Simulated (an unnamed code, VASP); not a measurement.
## Two plane-wave programs on MnF2

```
Mn F
1.0
     4.87340    0.00000    0.00000
     0.00000    4.87340    0.00000
     0.00000    0.00000    3.30990
Mn F
2 4
Direct
  0.00000 0.00000 0.00000
  0.50000 0.50000 0.50000
  0.30500 0.30500 0.00000
  0.19500 0.80500 0.50000
  0.69500 0.69500 0.00000
  0.80500 0.19500 0.50000
```

Alike in both runs: task single point; functional PBEsol; k mesh 5 × 5 × 7; occupations gaussian, width 0.05 eV; collinear spin; Hubbard terms Mn d U = 4.0 eV.

|  | VASP | unnamed code |
| --- | --- | --- |
| version | VASP 6.6.1 | unnamed code |
| potentials or method | VASP PAW PBE potentials, release 64 (Mn_pv, F) | scalar-relativistic, plane waves, PAW |
| plane-wave cutoff (eV) | 520 | 420 |
| valence electrons in the cell | 54 | 58 |

|  | VASP | unnamed code | unnamed code less VASP |
| --- | --- | --- | --- |
| gap on the k mesh at the Fermi level (eV) | 3.41 | 3.49 | +0.086 |
| least direct gap on the mesh (eV) | 3.44 | 3.53 | +0.087 |
| pressure (GPa) | 0.2 | 1.1 | +0.93 |
| traceless stress, the component that is largest in VASP (GPa) | -0.19 | -0.01 | +0.177 |
| rms of the force components (eV/Å) | 0.005 | 0.006 | +0.0003 |
| net moment per atom (μB) | 0.00 | 0.00 | 0.000 |
| size of the moment on the site where the two differ most (μB) | 4.67 | 4.21 | -0.452 |

VASP's potentials were made for PBE, not for PBEsol. Site moments also hang on the region over which each program counts them. The programs project onto different local orbitals, so the same U acts differently, and such runs can settle in different states. Atom by atom the forces differ by 0.000 eV/Å (rms over components). VASP's potentials hold 54 valence electrons a cell and the unnamed code's 58, so a difference there can come from the potentials and not from the codes. The unnamed code's warnings: specified occupation not kept.

Cost of the runs:

- unnamed code: 6.3 s of wall time on 4 threads of an Intel Xeon 6975P-C (Granite Rapids), started by `dft run input.yaml --threads 4 --pin off --max-ram 6144MiB --backend cpu --events-out ev --progress --plain --runs-dir out`.

Each run was timed once on a shared host, so it is rough. A time includes anything else that the run computed. The unnamed code was a development build. These times show the scale of the cost.
